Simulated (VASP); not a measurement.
# TaN (Cmc2_1) in VASP: further runs

The runs below take TaN through single point, with PBE.

All numbers are computed with VASP 6.6.1; they aren't measurements. Logs are shortened: lines on timing, memory, paths and dates and some standing lists are left out, and cuts for length are marked.

## 1. The cell of the first run

Symmetry: Cmc2_1, No. 36, orthorhombic system. The conventional cell has a = 3.388 Å, b = 4.231 Å, c = 7.018 Å, α = 90.00°, β = 90.00°, γ = 90.00°. Ta (site symmetry m) has 4 N at 1.87 to 2.27 Å within 2.5 Å. Within 2.5 Å of N (site symmetry m) lie 4 Ta at 1.87 to 2.27 Å.

## 2. Single point, PBE

File INCAR:

```
ALGO = Normal
EDIFF = 1E-6
ENCUT = 520
GGA = PE
ISIF = 2
ISMEAR = 0
LASPH = True
LCHARG = True
LELF = True
LREAL = False
LVHAR = True
LWAVE = False
NBANDS = 24
NELM = 60
PREC = Accurate
SIGMA = 0.15
```

File KPOINTS:

```
k-points
0
Gamma
  15 15 8
```

File POSCAR:

```
TaN
1.0
    3.3883429797      0.0000000000      0.0000000000
   -1.6941714899      2.1154912561      0.0000000000
    0.0000000000      0.0000000000      7.0180284658
Ta N
2 2
Direct
    0.3333333333      0.6666666667      0.0304880884
    0.6666666667      0.3333333333      0.5304880884
    0.3333333333      0.6666666667      0.3545119116
    0.6666666667      0.3333333333      0.8545119116
```

Potentials or basis: VASP PAW PBE potentials, release 64 (Ta_pv, N).

On the command line:

```sh
cat potpaw_PBE.64/Ta_pv/POTCAR potpaw_PBE.64/N/POTCAR > POTCAR
mpirun -np 1 vasp_std > vasp.out
```

OUTCAR:

```text
EDIFF = 1E-6
   ENCUT = 520
   GGA = PE
   ISIF = 2
   ISMEAR = 0
   LASPH = True
   LREAL = False
   NELM = 60
   PREC = Accurate

 ion  position               nearest neighbor table
   1  0.333  0.667  0.030-   4 1.87   4 2.21   4 2.21   3 2.27
   2  0.667  0.333  0.530-   3 1.87   3 2.21   3 2.21   4 2.27
   3  0.333  0.667  0.355-   2 1.87   2 2.21   2 2.21   1 2.27
   4  0.667  0.333  0.855-   1 1.87   1 2.21   1 2.21   2 2.27

  Warning from LATTYP: Monoclinic adjustment (A1->A3, A2->A1, A3->A2)!
  LATTYP: Found a base centered orthorhombic cell.
 ALAT       =     3.3883429797
 B/A-ratio  =     1.2486877915
 C/A-ratio  =     2.0712272954

  Lattice vectors:

 A1 = (   1.6941714899,  -2.1154912561,   0.0000000000)
 A2 = (   1.6941714898,   2.1154912561,   0.0000000000)
 A3 = (   0.0000000000,   0.0000000000,   7.0180284658)

Analysis of symmetry for initial positions (statically):
=====================================================================
 Subroutine PRICEL returns:
 Original cell was already a primitive cell.

 Routine SETGRP: Setting up the symmetry group for a
 base centered orthorhombic supercell.

 Subroutine GETGRP returns: Found  4 space group operations
 (whereof  2 operations were pure point group operations)
 out of a pool of  8 trial point group operations.

The static configuration has the point symmetry C_1h.
 The point group associated with its full space group is C_2v.

Analysis of symmetry for dynamics (positions and initial velocities):
=====================================================================
 Subroutine PRICEL returns:
 Original cell was already a primitive cell.

 Routine SETGRP: Setting up the symmetry group for a
 base centered orthorhombic supercell.

 Subroutine GETGRP returns: Found  4 space group operations
 (whereof  2 operations were pure point group operations)
 out of a pool of  8 trial point group operations.

The dynamic configuration has the point symmetry C_1h.
 The point group associated with its full space group is C_2v.

 Subroutine INISYM returns: Found  4 space group operations
 (whereof  2 operations are pure point group operations),
 and found     1 'primitive' translations

----------------------------------------------------------------------------------------

                                     Primitive cell
[... 93 lines left out ...]
   ENCUT  =  520.0 eV  38.22 Ry    6.18 a.u.   6.30  5.04 13.05*2*pi/ulx,y,z
   NELM   =     60;   NELMIN=  2; NELMDL= -5     # of ELM steps
   EDIFF  = 0.1E-05   stopping-criterion for ELM
   LREAL  =      F    real-space projection
   EDIFFG = 0.1E-04   stopping-criterion for IOM
   NSW    =      0    number of steps for IOM
   IBRION =     -1    ionic relax: 0-MD 1-quasi-New 2-CG
   NFREE  =      0    steps in history (QN), initial steepest desc. (CG)
   ISIF   =      2    stress and relaxation
   ISYM   =      2    0-nonsym 1-usesym 2-fastsym
   POTIM  = 0.5000    time-step for ionic-motion
   TEBEG  =    0.0;   TEEND  =   0.0 temperature during run
   PSTRESS=    0.0 pullay stress
   NELECT =      32.0000    total number of electrons
   NUPDOWN=      -1.0000    fix difference up-down
   EMIN   =  10.00;   EMAX   =-10.00  energy-range for DOS
   EFERMI =   0.00;   METHOD = LEGACY
   ISMEAR =     0;   SIGMA  =   0.15  broadening in eV -4-tet -1-fermi 0-gaus
   EFERMI_NEDOS =   21; number of points for ismear=-14 and -15
   IALGO  =     38    algorithm
   IMIX   =      4    mixing-type and parameters
     AMIX     =   0.40;   BMIX     =  1.00
     AMIX_MAG =   1.60;   BMIX_MAG =  1.00
  volume/ion in A,a.u.               =      12.58        84.87
  Fermi-wavevector in a.u.,A,eV,Ry     =   1.407949  2.660638 26.971105  1.982320
  Thomas-Fermi vector in A             =   2.530156
   LORBIT       =      0    0 simple, 1 ext, 2 COOP (PROOUT), +10 PAW based schemes
   GGA     = PE    functional components
   LHFCALC =     F    Hartree Fock is set to
   AEXX    =    0.0000 exact exchange contribution
   IVDW    =     0    specifies the selected vdW correction
   LEPSILON=     F    determine dielectric tensor
   LRPA    =     F    only Hartree local field effects (RPA)
 non-spin polarized calculation
 Gauss-broadening in eV      SIGMA  =   0.15
  energy-cutoff  :      520.00
  volume of cell :       50.31
 maximum number of plane-waves:      1384
 NGX is ok and might be reduce to    28

 number of electron      32.0000000 magnetization

 Free energy of the ion-electron system (eV)
  ---------------------------------------------------
  ext. energy  EPLUGINS =         0.00000000
  ---------------------------------------------------
  free energy    TOTEN  =       -39.18826083 eV

  energy without entropy =      -39.16100527  energy(sigma->0) =      -39.17463305

 E-fermi :   6.1348     XC(G=0): -12.2939

 val. band max:        6.1278658677   @ k =   0.0000   0.0667   0.2500
 cond. band min:       6.1365749948   @ k =   0.2000   0.2000   0.2500
 fundamental gap:      0.0087091271
 Fermi energy:         6.1348373966

 k-point     1 :       0.0000    0.0000    0.0000
  band No.  band energies     occupation
      1     -28.7630      2.00000
      2     -28.6184      2.00000
      3     -28.0118      2.00000
      4     -28.0073      2.00000
      5     -27.8717      2.00000
      6     -27.8646      2.00000
[... 637 lines left out ...]
     23      12.0109      0.00000
     24      12.4564      0.00000

 [... further k-points ...]

------------------------ aborting loop because EDIFF is reached ----------------------------------------

  FORCE on cell =-STRESS in cart. coord.  units (eV):
  Direction    XX          YY          ZZ          XY          YZ          ZX
  --------------------------------------------------------------------------------------
  -------------------------------------------------------------------------------------
  Total        3.5173318     24.1758326     -7.2702601     -0.0000000      0.0000000      0.0000000
  in kB      112.0237720    769.9779663   -231.5510776     -0.0000000      0.0000000      0.0000000
  external PRESSURE =     216.8168869 kB  Pullay stress =       0.0000000 kB

 VOLUME and BASIS-vectors are now :
 -----------------------------------------------------------------------------
  energy-cutoff  :      520.00
  volume of cell :       50.31
      direct lattice vectors                 reciprocal lattice vectors
     3.388342980  0.000000000  0.000000000     0.295129509  0.236351721  0.000000000
    -1.694171490  2.115491256  0.000000000     0.000000000  0.472703443  0.000000000
     0.000000000  0.000000000  7.018028466     0.000000000  0.000000000  0.142490160

 POSITION                                       TOTAL-FORCE (eV/Angst)
 -----------------------------------------------------------------------------------
     -0.00000      1.41033      0.21397         0.000000     -2.317475      2.971265
      1.69417      0.70516      3.72298        -0.000000      2.317475      2.971265
     -0.00000      1.41033      2.48797         0.000000     -2.229582     -2.971265
      1.69417      0.70516      5.99699        -0.000000      2.229582     -2.971265
 -----------------------------------------------------------------------------------
    total drift:                               -0.000000      0.000000     -0.000202

  FREE ENERGIE OF THE ION-ELECTRON SYSTEM (eV)
  ---------------------------------------------------
  free  energy   TOTEN  =       -39.1882608333 eV

  energy  without entropy=      -39.1610052699  energy(sigma->0) =      -39.17463305
```

OSZICAR:

```text
N       E                     dE             d eps       ncg     rms          rms(c)
DAV:   1     0.273472506631E+03    0.27347E+03   -0.17586E+04 15360   0.138E+03
DAV:   2    -0.318631331640E+02   -0.30534E+03   -0.28913E+03 18392   0.401E+02
DAV:   3    -0.455272948395E+02   -0.13664E+02   -0.13409E+02 19808   0.830E+01
DAV:   4    -0.456940933050E+02   -0.16680E+00   -0.16667E+00 17056   0.979E+00
DAV:   5    -0.456963864567E+02   -0.22932E-02   -0.22928E-02 19928   0.989E-01    0.346E+01
DAV:   6    -0.401625435986E+02    0.55338E+01   -0.30841E+01 18584   0.374E+01    0.148E+01
DAV:   7    -0.393463141122E+02    0.81623E+00   -0.41804E+00 18096   0.146E+01    0.110E+01
DAV:   8    -0.391879515108E+02    0.15836E+00   -0.55941E-01 17984   0.628E+00    0.836E-01
DAV:   9    -0.391886496830E+02   -0.69817E-03   -0.31965E-02 18088   0.140E+00    0.409E-01
DAV:  10    -0.391883388065E+02    0.31088E-03   -0.28889E-03 18488   0.477E-01    0.904E-02
DAV:  11    -0.391882632807E+02    0.75526E-04   -0.52948E-04 19224   0.187E-01    0.400E-02
DAV:  12    -0.391882607542E+02    0.25266E-05   -0.28920E-05 17792   0.432E-02    0.913E-03
DAV:  13    -0.391882608333E+02   -0.79114E-07   -0.18155E-06 12912   0.967E-03
   1 F= -.39188261E+02 E0= -.39174633E+02  d E =-.272556E-01
```

stdout:

```text
POSCAR found type information on POSCAR TaN
 POSCAR found :  2 types and       4 ions
 scaLAPACK will be used
 LDA part: xc-table for (Slater+PW92), standard interpolation
 POSCAR, INCAR and KPOINTS ok, starting setup
 FFT: planning ... GRIDC
 FFT: planning ... GRID_SOFT
 FFT: planning ... GRID
 WAVECAR not read
 entering main loop
```

It took 2.2 min on 1 thread of Intel Xeon 6975P-C (Granite Rapids), shared host; peak memory 0.43 GiB.

What came out:

```
Free energy            : -39.1883 eV
Pressure               : 21.7 GPa
Largest force          : 3.768 eV/Å
Band gap on the k mesh : zero (bands 16 and 17 overlap by 1.03 eV)
```

Forces on the atoms (eV/Å):
```
Ta   0.000 -2.317  2.971
Ta   0.000  2.317  2.971
N    0.000 -2.230 -2.971
N    0.000  2.230 -2.971
```

Stress tensor (GPa, compression positive):
```
 11.20   0.00   0.00
  0.00  77.00   0.00
  0.00   0.00 -23.16
```

Caveat: the cell differs from its parent crystal (strain +e along x and -e along y +0.1500, strain +e along z and -e/2 along x and y +0.1500); the stress differs along the axes, from -23 to 77 GPa; spin-orbit coupling is left out, which moves the levels of the heavy elements; forces of over 1 eV/Å act on the atoms, so gaps and moduli don't describe the material at rest.

## 3. Single point, PBE

File INCAR:

```
  PREC = Accurate
  ENCUT = 520
  EDIFF = 1E-7
  ISMEAR = 0
  SIGMA = 0.15
  LREAL = False
  LASPH = True
  NELM = 80
  ALGO = Normal
  ISIF = 2
  LWAVE = False
  LCHARG = False
  GGA = PE
  NBANDS = 24
```

File KPOINTS:

```
Automatic mesh
0
Gamma
  15 15 8
```

POSCAR: that of step 2 with these lines changed.

```diff
@@ -2,4 +2,4 @@
 1.0
-    3.3883429797      0.0000000000      0.0000000000
-   -1.6941714899      2.1154912561      0.0000000000
+    2.4427588924      0.0000000000      0.0000000000
+   -1.2213794462      2.9343910972      0.0000000000
     0.0000000000      0.0000000000      7.0180284658
```

Potentials or basis: VASP PAW PBE potentials, release 64 (Ta_pv, N).

On the command line:

```sh
cat potpaw_PBE.64/Ta_pv/POTCAR potpaw_PBE.64/N/POTCAR > POTCAR
mpirun -np 1 vasp_std > vasp.out
```

It took 2.4 min on 1 thread of Intel Xeon 6975P-C (Granite Rapids), shared host; peak memory 0.41 GiB.

The run converged. Its results:

```
Free energy            : -38.4654 eV
Pressure               : 24.9 GPa
Largest force          : 2.676 eV/Å
Band gap on the k mesh : zero (bands 16 and 17 overlap by 0.77 eV)
```

Forces in eV/Å, atoms in the order of the input:
```
Ta   0.000  1.863  1.922
Ta   0.000 -1.863  1.922
N    0.000  1.519 -1.922
N    0.000 -1.519 -1.922
```

Stress tensor (GPa, compression positive):
```
108.87   0.00   0.00
  0.00  -4.10   0.00
  0.00   0.00 -30.08
```

Levels at points of the mesh, in eV from the Fermi level:
| k point | band 12 | band 13 | band 14 | band 15 | band 16 | band 17 | band 18 | band 19 | band 20 | band 21 |
| --- | --- | --- | --- | --- | --- | --- | --- | --- | --- | --- |
| (0.00, 0.00, 0.00) | -4.53 | -1.73 | -1.67 | -0.81 | -0.33 | 0.57 | 0.72 | 3.03 | 3.86 | 4.90 |
| (0.00, 0.00, 0.50) | -4.70 | -1.50 | -1.50 | -0.58 | -0.58 | 0.67 | 0.67 | 3.27 | 3.27 | 5.12 |

Caveat: the cell differs from its parent crystal (strain +e along x and -e along y -0.1500, strain +e along z and -e/2 along x and y +0.1500); the stress differs along the axes, from -30 to 109 GPa; spin-orbit coupling is left out, which moves the levels of the heavy elements; forces of over 1 eV/Å act on the atoms, so gaps and moduli don't describe the material at rest.

(Part 1 of 2 ends here.)
